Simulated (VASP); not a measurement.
# In3TeMo3 (P-3m1) in VASP: single point with PBE

Aim: the single point of In3TeMo3 with PBE.

Program: VASP 6.6.1. These are calculated values, not measurements. Logs are shortened: lines on timing, memory, paths and dates and some standing lists are left out, and cuts for length are marked.

### Step 1. The cell of the first run

The typed cell holds 7 atoms: a = 5.659 Å, b = 5.659 Å, c = 5.383 Å, α = 90.00°, β = 90.00°, γ = 120.00°.

The cell was generated, and may not be a known phase.

### Step 2. Single point, PBE

The input, INCAR:

```
PREC     = Accurate       # precision mode
ENCUT    = 500            # plane-wave cutoff, eV
EDIFF    = 1E-6           # SCF threshold, eV
ISMEAR   = 0              # smearing method
SIGMA    = 0.2            # smearing width, eV
LREAL    = F              # projectors in reciprocal space
LASPH    = T              # aspherical terms in the spheres
NELM     = 120            # most SCF steps
ALGO     = Normal         # electronic algorithm
ISIF     = 2              # what is computed and relaxed
LWAVE    = F              # write WAVECAR
LCHARG   = F              # write CHGCAR
GGA      = PE             # functional
NBANDS   = 52             # bands
GGA_COMPAT= F
```

The input, KPOINTS:

```
regular mesh
0
Gamma
  3 3 3
```

The input, POSCAR:

```
In3TeMo3
1.0
    5.6588830684      0.0000000000      0.0000000000
   -2.8294415342      4.9007364943      0.0000000000
    0.0000000000      0.0000000000      5.3833705895
In Te Mo
3 1 3
Direct
    0.3333333333      0.6666666667      1.0002839446
    0.6666666667      0.3333333333     -0.0002839446
    0.0000000000      0.0000000000      0.5000000000
    0.0000000000      0.0000000000      0.0000000000
    0.5000000000      0.0000000000      0.5000000000
    0.0000000000      0.5000000000      0.5000000000
    0.5000000000      0.5000000000      0.5000000000
```

Potentials or basis: VASP PAW PBE potentials, release 64 (In_d, Te, Mo_sv).

Run with:

```console
> cat potpaw_PBE.64/In_d/POTCAR potpaw_PBE.64/Te/POTCAR potpaw_PBE.64/Mo_sv/POTCAR > POTCAR
> mpirun -np 1 vasp_std > vasp.out
```

OUTCAR:

```text
PREC = Accurate
   ENCUT = 500
   EDIFF = 1E-6
   ISMEAR = 0
   LREAL = F
   LASPH = T
   NELM = 120
   ISIF = 2
   GGA = PE

 ion  position               nearest neighbor table
   1  0.333  0.667  0.000-   6 3.15   5 3.15   7 3.15   6 3.15   5 3.15   7 3.15   4 3.27   4 3.27
                             4 3.27   2 3.27   2 3.27   2 3.27
   2  0.667  0.333  1.000-   6 3.15   5 3.15   7 3.15   6 3.15   5 3.15   7 3.15   4 3.27   4 3.27
                             4 3.27   1 3.27   1 3.27   1 3.27
   3  0.000  0.000  0.500-   4 2.69   4 2.69   5 2.83   5 2.83   6 2.83   6 2.83   7 2.83   7 2.83

   4  0.000  0.000  0.000-   3 2.69   3 2.69   1 3.27   2 3.27   2 3.27   1 3.27   2 3.27   1 3.27

   5  0.500  0.000  0.500-   3 2.83   3 2.83   7 2.83   7 2.83   6 2.83   6 2.83   1 3.15   2 3.15
                             2 3.15   1 3.15
   6  0.000  0.500  0.500-   7 2.83   7 2.83   3 2.83   3 2.83   5 2.83   5 2.83   1 3.15   2 3.15
                             2 3.15   1 3.15
   7  0.500  0.500  0.500-   6 2.83   6 2.83   3 2.83   5 2.83   5 2.83   3 2.83   1 3.15   2 3.15
                             2 3.15   1 3.15

  LATTYP: Found a hexagonal cell.
 ALAT       =     5.6588830684
 C/A-ratio  =     0.9513132759

  Lattice vectors:

 A1 = (   5.6588830684,   0.0000000000,   0.0000000000)
 A2 = (  -2.8294415342,   4.9007364943,   0.0000000000)
 A3 = (   0.0000000000,   0.0000000000,   5.3833705895)

Analysis of symmetry for initial positions (statically):
=====================================================================
 Subroutine PRICEL returns:
 Original cell was already a primitive cell.

 Routine SETGRP: Setting up the symmetry group for a
 hexagonal supercell.

 Subroutine GETGRP returns: Found 12 space group operations
 (whereof 12 operations were pure point group operations)
 out of a pool of 24 trial point group operations.

The static configuration has the point symmetry D_3d.

Analysis of symmetry for dynamics (positions and initial velocities):
=====================================================================
 Subroutine PRICEL returns:
 Original cell was already a primitive cell.

 Routine SETGRP: Setting up the symmetry group for a
 hexagonal supercell.

 Subroutine GETGRP returns: Found 12 space group operations
 (whereof 12 operations were pure point group operations)
 out of a pool of 24 trial point group operations.

The dynamic configuration has the point symmetry D_3d.

 Subroutine INISYM returns: Found 12 space group operations
 (whereof 12 operations are pure point group operations),
 and found     1 'primitive' translations

----------------------------------------------------------------------------------------

                                     Primitive cell

  volume of cell :     149.2954

  direct lattice vectors                    reciprocal lattice vectors
     5.658883068  0.000000000  0.000000000     0.176713317  0.102025481  0.000000000
    -2.829441534  4.900736494  0.000000000     0.000000000  0.204050963  0.000000000
     0.000000000  0.000000000  5.383370590     0.000000000  0.000000000  0.185757228

  length of vectors
     5.658883068  5.658883068  5.383370590     0.204050963  0.204050963  0.185757228

  position of ions in fractional coordinates (direct lattice)
     0.333333333  0.666666667  0.000283945
     0.666666667  0.333333333  0.999716055
     0.000000000  0.000000000  0.500000000
     0.000000000  0.000000000  0.000000000
     0.500000000  0.000000000  0.500000000
     0.000000000  0.500000000  0.500000000
     0.500000000  0.500000000  0.500000000

  ion indices of the primitive-cell ions
   primitive index   ion index
                 1           1
                 2           2
                 3           3
                 4           4
                 5           5
                 6           6
                 7           7

----------------------------------------------------------------------------------------

 KPOINTS: regular mesh

Automatic generation of k-mesh.
 Grid dimensions read from file:
 generate k-points for:    3    3    3

 Generating k-lattice:

  Cartesian coordinates                     Fractional coordinates (reciprocal lattice)
     0.058904439  0.034008494  0.000000000     0.333333333 -0.000000000  0.000000000
     0.000000000  0.068016988  0.000000000     0.000000000  0.333333333  0.000000000
     0.000000000  0.000000000  0.061919076     0.000000000  0.000000000  0.333333333

  Length of vectors
     0.068016988  0.068016988  0.061919076

  Shift w.r.t. Gamma in fractional coordinates (k-lattice)
     0.000000000  0.000000000  0.000000000

 Subroutine IBZKPT returns following result:
 ===========================================

 Found      7 irreducible k-points:

 Following reciprocal coordinates:
            Coordinates               Weight
  0.000000  0.000000  0.000000      1.000000
  0.333333  0.000000  0.000000      6.000000
  0.333333  0.333333  0.000000      2.000000
  0.000000  0.000000  0.333333      2.000000
  0.333333  0.000000  0.333333      6.000000
  0.000000  0.333333  0.333333      6.000000
  0.333333  0.333333  0.333333      4.000000
   k-points           NKPTS =      7   k-points in BZ     NKDIM =      7   number of bands    NBANDS=     52
   number of dos      NEDOS =    301   number of ions     NIONS =      7
   total plane-waves  NPLWV =  70560
   dimension x,y,z NGX =    42 NGY =   42 NGZ =   40
   dimension x,y,z NGXF=    84 NGYF=   84 NGZF=   80
   ions per type =               3   1   3
   NGX,Y,Z   is equivalent  to a cutoff of  12.34, 12.34, 12.35 a.u.
   NGXF,Y,Z  is equivalent  to a cutoff of  24.68, 24.68, 24.71 a.u.
 SYSTEM =  unknown system
   PREC   = accura    normal or accurate (medium, high low for compatibility)
   ISTART =      0    job   : 0-new  1-cont  2-samecut
   ICHARG =      2    charge: 1-file 2-atom 10-const
   ISPIN  =      1    spin polarized calculation?
   LNONCOLLINEAR =      F non collinear calculations
   LSORBIT =      F    spin-orbit coupling
   LASPH  =      T    aspherical Exc in radial PAW
   ENCUT  =  500.0 eV  36.75 Ry    6.06 a.u.  10.32 10.32  9.82*2*pi/ulx,y,z
   NELM   =    120;   NELMIN=  2; NELMDL= -5     # of ELM steps
   EDIFF  = 0.1E-05   stopping-criterion for ELM
   LREAL  =      F    real-space projection
[... 7 lines left out ...]
   TEBEG  =    0.0;   TEEND  =   0.0 temperature during run
   PSTRESS=    0.0 pullay stress
   NELECT =      87.0000    total number of electrons
   NUPDOWN=      -1.0000    fix difference up-down
   EMIN   =  10.00;   EMAX   =-10.00  energy-range for DOS
   EFERMI =   0.00;   METHOD = LEGACY
   ISMEAR =     0;   SIGMA  =   0.20  broadening in eV -4-tet -1-fermi 0-gaus
   EFERMI_NEDOS =   21; number of points for ismear=-14 and -15
   IALGO  =     38    algorithm
   IMIX   =      4    mixing-type and parameters
     AMIX     =   0.40;   BMIX     =  1.00
     AMIX_MAG =   1.60;   BMIX_MAG =  1.00
  volume/ion in A,a.u.               =      21.33       143.93
  Fermi-wavevector in a.u.,A,eV,Ry     =   1.367411  2.584032 25.440356  1.869813
  Thomas-Fermi vector in A             =   2.493466
   LORBIT       =      0    0 simple, 1 ext, 2 COOP (PROOUT), +10 PAW based schemes
   GGA     = PE    functional components
   LHFCALC =     F    Hartree Fock is set to
   AEXX    =    0.0000 exact exchange contribution
   IVDW    =     0    specifies the selected vdW correction
   LEPSILON=     F    determine dielectric tensor
   LRPA    =     F    only Hartree local field effects (RPA)
 non-spin polarized calculation
 Gauss-broadening in eV      SIGMA  =   0.20
  energy-cutoff  :      500.00
  volume of cell :      149.30
 maximum number of plane-waves:      3822
 NGX is ok and might be reduce to    42

 number of electron      87.0000011 magnetization

 Free energy of the ion-electron system (eV)
  ---------------------------------------------------
  ext. energy  EPLUGINS =         0.00000000
  ---------------------------------------------------
  free energy    TOTEN  =       -38.53956956 eV

  energy without entropy =      -38.34761136  energy(sigma->0) =      -38.44359046

 E-fermi :   9.4601     XC(G=0): -11.4038

 val. band max:        9.4251082980   @ k =   0.0000   0.3333   0.3333
 cond. band min:       9.5056750555   @ k =   0.3333   0.0000   0.3333
 fundamental gap:      0.0805667575
 Fermi energy:         9.4601468684

 k-point     1 :       0.0000    0.0000    0.0000
  band No.  band energies     occupation
      1     -51.5946      2.00000
      2     -51.4849      2.00000
      3     -51.4849      2.00000
      4     -26.0557      2.00000
      5     -25.8200      2.00000
      6     -25.8200      2.00000
[... 44 lines left out ...]
     51      11.0846      0.00000
     52      12.6350      0.00000

 k-point     2 :       0.3333    0.0000    0.0000
  band No.  band energies     occupation
      1     -51.5716      2.00000
      2     -51.5083      2.00000
      3     -51.4849      2.00000
      4     -25.9288      2.00000
      5     -25.7585      2.00000
      6     -25.7142      2.00000
[... 44 lines left out ...]
     51      11.5873      0.00000
     52      12.8276      0.00000

 k-point     3 :       0.3333    0.3333    0.0000
  band No.  band energies     occupation
      1     -51.5400      2.00000
      2     -51.5400      2.00000
      3     -51.4850      2.00000
      4     -25.7434      2.00000
      5     -25.7434      2.00000
      6     -25.7337      2.00000
[... 44 lines left out ...]
     51      11.8638      0.00000
     52      11.8791      0.00000

 k-point     4 :       0.0000    0.0000    0.3333
  band No.  band energies     occupation
      1     -51.5946      2.00000
      2     -51.4849      2.00000
      3     -51.4849      2.00000
      4     -26.0554      2.00000
      5     -25.8200      2.00000
      6     -25.8200      2.00000
[... 44 lines left out ...]
     51      11.0051      0.00000
     52      11.0051      0.00000

 k-point     5 :       0.3333    0.0000    0.3333
  band No.  band energies     occupation
      1     -51.5716      2.00000
      2     -51.5083      2.00000
      3     -51.4849      2.00000
      4     -25.9285      2.00000
      5     -25.7584      2.00000
      6     -25.7150      2.00000
[... 44 lines left out ...]
     51      11.3584      0.00000
     52      11.4726      0.00000

 k-point     6 :       0.0000    0.3333    0.3333
  band No.  band energies     occupation
      1     -51.5716      2.00000
      2     -51.5083      2.00000
      3     -51.4849      2.00000
      4     -25.9285      2.00000
      5     -25.7584      2.00000
      6     -25.7150      2.00000
[... 44 lines left out ...]
     51      11.3595      0.00000
     52      11.4727      0.00000

 k-point     7 :       0.3333    0.3333    0.3333
  band No.  band energies     occupation
      1     -51.5400      2.00000
      2     -51.5400      2.00000
      3     -51.4850      2.00000
      4     -25.7433      2.00000
      5     -25.7433      2.00000
      6     -25.7337      2.00000
[... 44 lines left out ...]
     51      10.5987      0.00000
     52      11.6862      0.00000

------------------------ aborting loop because EDIFF is reached ----------------------------------------

  FORCE on cell =-STRESS in cart. coord.  units (eV):
  Direction    XX          YY          ZZ          XY          YZ          ZX
  --------------------------------------------------------------------------------------
  -------------------------------------------------------------------------------------
  Total        0.2276426      0.2276426     -0.0116159      0.0000000      0.0000000      0.0000000
  in kB        2.4429683      2.4429683     -0.1246569      0.0000000      0.0000000      0.0000000
  external PRESSURE =       1.5870932 kB  Pullay stress =       0.0000000 kB

 VOLUME and BASIS-vectors are now :
 -----------------------------------------------------------------------------
  energy-cutoff  :      500.00
  volume of cell :      149.30
      direct lattice vectors                 reciprocal lattice vectors
     5.658883068  0.000000000  0.000000000     0.176713317  0.102025481  0.000000000
    -2.829441534  4.900736494  0.000000000     0.000000000  0.204050963  0.000000000
     0.000000000  0.000000000  5.383370590     0.000000000  0.000000000  0.185757228

 POSITION                                       TOTAL-FORCE (eV/Angst)
 -----------------------------------------------------------------------------------
     -0.00000      3.26716      0.00153        -0.000000      0.000000     -0.006729
      2.82944      1.63358      5.38184         0.000000     -0.000000      0.006729
      0.00000      0.00000      2.69169         0.000000      0.000000      0.000000
      0.00000      0.00000      0.00000         0.000000      0.000000      0.000000
      2.82944      0.00000      2.69169        -0.000000      0.000000      0.000000
     -1.41472      2.45037      2.69169         0.000000      0.000000      0.000000
      1.41472      2.45037      2.69169        -0.000000      0.000000      0.000000
 -----------------------------------------------------------------------------------
    total drift:                                0.000000     -0.000000     -0.000000

  FREE ENERGIE OF THE ION-ELECTRON SYSTEM (eV)
  ---------------------------------------------------
  free  energy   TOTEN  =       -38.5395695555 eV

  energy  without entropy=      -38.3476113580  energy(sigma->0) =      -38.44359046
```

Run time: 99 s. Hardware: 1 thread of Intel Xeon 8259CL, shared host; peak memory 0.27 GiB.

What came out:

```
Free energy            : -38.5396 eV
Pressure               : 0.2 GPa
Largest force          : 0.007 eV/Å
Band gap on the k mesh : zero (an odd number of electrons rules out a gap without spin polarisation)
```

Forces in eV/Å, atoms in the order of the input:
```
In   0.000  0.000 -0.007
In   0.000  0.000  0.007
In   0.000  0.000  0.000
Te   0.000  0.000  0.000
Mo   0.000  0.000  0.000
Mo   0.000  0.000  0.000
Mo   0.000  0.000  0.000
```

Stress tensor (GPa, compression positive):
```
 0.24  0.00  0.00
 0.00  0.24  0.00
 0.00  0.00 -0.01
```

Levels at points of the mesh, in eV from the Fermi level:
| k point | band 42 | band 43 | band 44 | band 45 | band 46 | band 47 |
| --- | --- | --- | --- | --- | --- | --- |
| (0.00, 0.00, 0.00) | -1.61 | -0.09 | 1.07 | 1.14 | 1.14 | 1.45 |

Caveat: the k points lie up to 0.43 Å⁻¹ apart, too coarse for converged energies and pressures of a metal; spin-orbit coupling is left out, which moves the levels of the heavy elements.

The gap in the log of VASP goes by the Fermi energy; the results here count the filled bands.